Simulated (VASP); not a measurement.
# CmC (P6_3/mmc) in VASP: a series of runs

The runs below take CmC through single point, with PBE.

Program: VASP 6.6.1. These are calculated values, not measurements. Logs are shortened: lines on timing, memory, paths and dates and some standing lists are left out, and cuts for length are marked.

## (1) The cell of the first run

The structure is hexagonal, space group P6_3/mmc (No. 194). Conventional cell: a = 3.915 Å, b = 3.915 Å, c = 5.457 Å, α = 90.00°, β = 90.00°, γ = 120.00°. Within 3.6 Å of Cm (site symmetry -6m2) lie 6 C at 2.64 Å and 6 Cm at 3.54 Å. Within 3.5 Å of C (site symmetry -3m) lie 6 Cm at 2.64 Å and 2 C at 2.73 Å.

## (2) Single point, PBE, collinear spin

Input file INCAR:

```
SYSTEM = CmC
PREC = Accurate
ENCUT = 520
EDIFF = 1E-6
ISMEAR = 0
SIGMA = 0.05
LREAL = .FALSE.
LASPH = .TRUE.
NELM = 150
ALGO = Normal
ISIF = 2
LWAVE = .FALSE.
LCHARG = .FALSE.
ISPIN = 2
MAGMOM = 6 6 0 0
LORBIT = 11
LMAXMIX = 6
GGA = PE
NBANDS = 34
```

Input file KPOINTS:

```
Automatic mesh
0
G
  6 6 4
  0 0 0
```

Input file POSCAR:

```
CmC
1.0
    3.9151651352      0.0000000000      0.0000000000
   -1.9575825676      3.3906324671      0.0000000000
    0.0000000000      0.0000000000      5.4567816915
Cm C
2 2
Direct
    0.3333333333      0.6666666667      0.2500000000
    0.6666666667      0.3333333333      0.7500000000
    0.0000000000      0.0000000000      0.0000000000
    0.0000000000      0.0000000000      0.5000000000
```

Potentials or basis: VASP PAW PBE potentials, release 64 (Cm, C).

On the command line:

```bash
$ cat potpaw_PBE.64/Cm/POTCAR potpaw_PBE.64/C/POTCAR > POTCAR
$ mpirun -np 1 vasp_std > vasp.out
```

OUTCAR:

```text
SYSTEM = CmC
   PREC = Accurate
   ENCUT = 520
   EDIFF = 1E-6
   ISMEAR = 0
   LREAL = .FALSE.
   LASPH = .TRUE.
   NELM = 150
   ISIF = 2
   ISPIN = 2
   LORBIT = 11
   GGA = PE

 ion  position               nearest neighbor table
   1  0.333  0.667  0.250-   3 2.64   4 2.64   3 2.64   4 2.64   3 2.64   4 2.64   2 3.54   2 3.54
                             2 3.54   2 3.54   2 3.54   2 3.54
   2  0.667  0.333  0.750-   3 2.64   4 2.64   3 2.64   4 2.64   3 2.64   4 2.64   1 3.54   1 3.54
                             1 3.54   1 3.54   1 3.54   1 3.54
   3  0.000  0.000  0.000-   1 2.64   2 2.64   2 2.64   1 2.64   2 2.64   1 2.64
   4  0.000  0.000  0.500-   1 2.64   2 2.64   2 2.64   1 2.64   2 2.64   1 2.64

  LATTYP: Found a hexagonal cell.
 ALAT       =     3.9151651352
 C/A-ratio  =     1.3937551810

  Lattice vectors:

 A1 = (   3.9151651352,   0.0000000000,   0.0000000000)
 A2 = (  -1.9575825676,   3.3906324671,   0.0000000000)
 A3 = (   0.0000000000,   0.0000000000,   5.4567816915)

Analysis of symmetry for initial positions (statically):
=====================================================================
 Subroutine PRICEL returns:
 Original cell was already a primitive cell.

 Routine SETGRP: Setting up the symmetry group for a
 hexagonal supercell.

 Subroutine GETGRP returns: Found 24 space group operations
 (whereof 12 operations were pure point group operations)
 out of a pool of 24 trial point group operations.

The static configuration has the point symmetry D_3d.
 The point group associated with its full space group is D_6h.

Analysis of symmetry for dynamics (positions and initial velocities):
=====================================================================
 Subroutine PRICEL returns:
 Original cell was already a primitive cell.

 Routine SETGRP: Setting up the symmetry group for a
 hexagonal supercell.

 Subroutine GETGRP returns: Found 24 space group operations
 (whereof 12 operations were pure point group operations)
 out of a pool of 24 trial point group operations.

The dynamic configuration has the point symmetry D_3d.
 The point group associated with its full space group is D_6h.

Analysis of structural, dynamic, and magnetic symmetry:
[... 137 lines left out ...]
   GGA     = PE    functional components
   LHFCALC =     F    Hartree Fock is set to
   AEXX    =    0.0000 exact exchange contribution
   IVDW    =     0    specifies the selected vdW correction
   LEPSILON=     F    determine dielectric tensor
   LRPA    =     F    only Hartree local field effects (RPA)
 spin polarized calculation
 Gauss-broadening in eV      SIGMA  =   0.05
  energy-cutoff  :      520.00
  volume of cell :       72.44
 maximum number of plane-waves:      1970
 NGX is ok and might be reduce to    30
   NGX = 15   NGY = 15   NGZ = 21

 number of electron      44.0000000 magnetization      13.5551901

 Free energy of the ion-electron system (eV)
  ---------------------------------------------------
  ext. energy  EPLUGINS =         0.00000000
  ---------------------------------------------------
  free energy    TOTEN  =       -52.81420969 eV

  energy without entropy =      -52.81100254  energy(sigma->0) =      -52.81260611

 E-fermi :   8.4703     XC(G=0): -11.3869

 val. band max:        8.4479137160   @ k =   0.1667   0.1667   0.5000
 cond. band min:       8.4765994077   @ k =   0.3333   0.0000   0.0000
 fundamental gap:      0.0286856917
 Fermi energy:         8.4702758007

 spin component 1

 k-point     1 :       0.0000    0.0000    0.0000
  band No.  band energies     occupation
      1     -42.6025      1.00000
      2     -42.5444      1.00000
      3     -13.0153      1.00000
      4     -12.2947      1.00000
      5     -12.2947      1.00000
      6     -12.0925      1.00000
[... 766 lines left out ...]
     33      12.3611      0.00000
     34      12.3611      0.00000
 Fermi energy:         8.4702758007

 spin component 2

 k-point     1 :       0.0000    0.0000    0.0000
  band No.  band energies     occupation
      1     -38.9508      1.00000
      2     -38.8785      1.00000
      3     -10.5543      1.00000
      4      -9.6042      1.00000
      5      -9.6042      1.00000
      6      -9.3849      1.00000
[... 766 lines left out ...]
     33      13.8456      0.00000
     34      13.8456      0.00000

------------------------ aborting loop because EDIFF is reached ----------------------------------------

  FORCE on cell =-STRESS in cart. coord.  units (eV):
  Direction    XX          YY          ZZ          XY          YZ          ZX
  --------------------------------------------------------------------------------------
  -------------------------------------------------------------------------------------
  Total       -5.8373448     -5.8373448     -0.1470313      0.0000000      0.0000000     -0.0000000
  in kB     -129.1096044   -129.1096044     -3.2520180      0.0000000      0.0000000     -0.0000000
  external PRESSURE =     -87.1570756 kB  Pullay stress =       0.0000000 kB

 VOLUME and BASIS-vectors are now :
 -----------------------------------------------------------------------------
  energy-cutoff  :      520.00
  volume of cell :       72.44
      direct lattice vectors                 reciprocal lattice vectors
     3.915165135  0.000000000  0.000000000     0.255417068  0.147465113  0.000000000
    -1.957582568  3.390632467  0.000000000     0.000000000  0.294930226  0.000000000
     0.000000000  0.000000000  5.456781691     0.000000000  0.000000000  0.183258202

 POSITION                                       TOTAL-FORCE (eV/Angst)
 -----------------------------------------------------------------------------------
     -0.00000      2.26042      1.36420        -0.000000      0.000000      0.000000
      1.95758      1.13021      4.09259         0.000000     -0.000000      0.000000
      0.00000      0.00000      0.00000        -0.000000      0.000000     -0.000000
      0.00000      0.00000      2.72839        -0.000000      0.000000     -0.000000
 -----------------------------------------------------------------------------------
    total drift:                               -0.000000      0.000000     -0.000000

  FREE ENERGIE OF THE ION-ELECTRON SYSTEM (eV)
  ---------------------------------------------------
  free  energy   TOTEN  =       -52.8142096909 eV

  energy  without entropy=      -52.8110025374  energy(sigma->0) =      -52.81260611

 total charge

# of ion       s       p       d       f       tot
--------------------------------------------------
    1        2.173   6.268   0.822   6.922  16.186
    2        2.173   6.268   0.822   6.922  16.186
    3        0.903   1.304   0.000   0.000   2.207
    4        0.903   1.304   0.000   0.000   2.207
--------------------------------------------------
tot          6.153  15.144   1.645  13.844  36.786

 magnetization (x)

# of ion       s       p       d       f       tot
--------------------------------------------------
    1        0.024  -0.072   0.199   6.525   6.676
    2        0.024  -0.072   0.199   6.525   6.676
    3       -0.020  -0.169   0.000   0.000  -0.188
    4       -0.020  -0.169   0.000   0.000  -0.188
--------------------------------------------------
tot          0.009  -0.481   0.398  13.050  12.976
```

It took 1.8 min on 1 thread of Intel Xeon 6975P-C (Granite Rapids), shared host; peak memory 0.27 GiB.

What came out:

```
Free energy                                           : -52.8142 eV
Pressure                                              : -8.7 GPa
Net moment                                            : 13.56 μB per cell
Site moments                                          : Cm +6.68; C -0.19 μB
Valence electrons inside the program's atomic spheres : Cm 16.19; C 2.21
```

Stress tensor (GPa, compression positive):
```
-12.91   0.00   0.00
  0.00 -12.91   0.00
  0.00   0.00  -0.33
```

Levels at points of the mesh, in eV from the Fermi level:
Spin up:
| k point | band 25 | band 26 | band 27 | band 28 | band 29 | band 30 | band 31 | band 32 | band 33 | band 34 |
| --- | --- | --- | --- | --- | --- | --- | --- | --- | --- | --- |
| (0.00, 0.00, 0.00) | -1.49 | -1.09 | -1.09 | 1.03 | 1.03 | 1.82 | 2.72 | 2.72 | 2.80 | 2.80 |
| (0.50, 0.00, 0.00) | -1.64 | -1.51 | -1.30 | -0.42 | -0.31 | 0.63 | 3.26 | 4.04 | 4.90 | 6.14 |
| (0.00, 0.00, 0.50) | -0.86 | -0.86 | -0.86 | -0.86 | -0.24 | -0.24 | 3.73 | 3.73 | 5.03 | 5.03 |
| (0.50, 0.00, 0.50) | -1.43 | -1.43 | -0.63 | -0.63 | -0.16 | -0.16 | 2.78 | 2.78 | 5.04 | 5.05 |
Spin down:
```
           k point  band 11  band 12  band 13  band 14  band 15  band 16  band 17  band 18  band 19  band 20
(0.00, 0.00, 0.00)    -4.00    -1.64    -1.64    -1.07    -1.07     0.67     0.99     1.25     1.73     1.73
(0.50, 0.00, 0.00)    -3.65    -1.65    -1.56    -0.41    -0.38     1.02     1.52     1.65     1.67     1.72
(0.00, 0.00, 0.50)    -1.48    -1.48    -1.48    -1.48    -1.17    -1.17     1.35     1.35     1.75     1.75
(0.50, 0.00, 0.50)    -1.73    -1.73    -0.98    -0.98    -0.68    -0.68     1.47     1.47     1.74     1.74
```

Caveat: the magnetic or orbital state may not be the lowest; the stress differs along the axes, from -13 to -0 GPa; spin-orbit coupling is left out, which moves the levels of the heavy elements.

## (3) Single point, PBE, collinear spin

This run uses another cell than the first one, of 16.14 Å³/atom.

Input file INCAR:

```
ALGO = Normal
EDIFF = 1E-6
ENCUT = 520
GGA = PE
ISIF = 2
ISMEAR = 0
ISPIN = 2
LASPH = True
LCHARG = False
LMAXMIX = 6
LORBIT = 11
LREAL = False
LWAVE = False
MAGMOM = 6.7 6.7 0 0
NBANDS = 34
NELM = 150
PREC = Accurate
SIGMA = 0.05
```

Input file KPOINTS:

```
k-points
0
Gamma
  12 12 6
```

Input file POSCAR:

```
CmC
1.0
    3.5038184408      0.0000000000      0.0000000000
   -1.7519092204      3.0343957800      0.0000000000
    0.0000000000      0.0000000000      6.0717847009
Cm C
2 2
Direct
    0.3333333333      0.6666666667      0.2500000000
    0.6666666667      0.3333333333      0.7500000000
    0.0000000000      0.0000000000      0.0000000000
    0.0000000000      0.0000000000      0.5000000000
```

Potentials or basis: VASP PAW PBE potentials, release 64 (Cm, C).

On the command line:

```bash
$ cat potpaw_PBE.64/Cm/POTCAR potpaw_PBE.64/C/POTCAR > POTCAR
$ mpirun -np 1 vasp_std > vasp.out
```

Wall time 4.2 min (1 thread of Intel Xeon 6975P-C (Granite Rapids), shared host); peak memory 0.4 GiB.

Results (log left out):

| Quantity | Value |
| --- | --- |
| Free energy | -53.4312 eV |
| Pressure | -0.9 GPa |
| Net moment | 12.07 μB per cell |
| Site moments | Cm +6.34; C -0.35 μB |
| Valence electrons inside the program's atomic spheres | Cm 16.35; C 2.28 |

Stress tensor (GPa, compression positive):
```
-0.80  0.00  0.00
 0.00 -0.80  0.00
 0.00  0.00 -1.02
```

Levels at points of the mesh, in eV from the Fermi level:
Spin up:
```tsv
k point	band 26	band 27	band 28	band 29	band 30	band 31
(0.00, 0.00, 0.00)	-0.44	-0.44	1.47	1.47	1.61	2.85
(0.50, 0.00, 0.00)	-1.39	-1.17	-1.13	-0.03	1.85	2.31
(0.00, 0.00, 0.50)	-0.73	-0.13	-0.13	-0.13	-0.13	4.59
(0.50, 0.00, 0.50)	-1.50	-0.98	-0.98	0.28	0.28	3.19
```
Spin down:
```tsv
k point	band 13	band 14	band 15	band 16	band 17	band 18	band 19	band 20
(0.00, 0.00, 0.00)	-1.22	-1.18	-1.18	-0.02	0.79	1.01	1.84	1.84
(0.50, 0.00, 0.00)	-1.63	-1.17	-0.27	0.11	0.86	1.28	1.63	1.72
(0.00, 0.00, 0.50)	-1.23	-1.23	-1.23	-1.23	1.04	1.04	2.04	2.04
(0.50, 0.00, 0.50)	-1.68	-1.68	-1.07	-1.07	1.42	1.42	1.69	1.69
```

Caveat: the magnetic or orbital state may not be the lowest; spin-orbit coupling is left out, which moves the levels of the heavy elements.
